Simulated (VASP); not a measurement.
BAs (zincblende type), 2 atoms in the cell. Symmetry: F-43m, No. 216, cubic system. The conventional cell has a = 4.242 Å, b = 4.242 Å, c = 4.242 Å, α = 90.00°, β = 90.00°, γ = 90.00°. B (site symmetry -43m) has 4 As at 1.84 Å within 2.4 Å. As (site symmetry -43m) has 4 B at 1.84 Å within 2.4 Å. 

| Item | Value |
| --- | --- |
| Program | VASP 6.6.1 |
| Task | single point |
| Functional | LDA |
| Potentials or basis | VASP PAW LDA potentials, release 64 (B, As) |
| Cutoff | 500 eV |
| k mesh | 15 × 15 × 15 |
| Occupations | fermi-dirac, width 0.05 eV |
| Spin | no spin polarisation |
| Dipole correction | no |
| Further INCAR settings | ALGO = Normal; EDIFF = 1e-06; NBANDS = 11 |

Potentials or basis: VASP PAW LDA potentials, release 64 (B, As).

Launch:

```bash
$ cat potpaw_LDA.64/B/POTCAR potpaw_LDA.64/As/POTCAR > POTCAR
$ mpirun -np 1 vasp_std > vasp.out
```

Hardware: 1 thread of Intel(R) Xeon(R) Processor (Emerald Rapids), with other jobs on the host.

Task: Estimate the wall time of this run.

Result: Run time: 16 s on 1 thread of Intel(R) Xeon(R) Processor (Emerald Rapids), on a shared host, peak memory 0.15 GiB. Counts: scf iterations 11, k points 120.
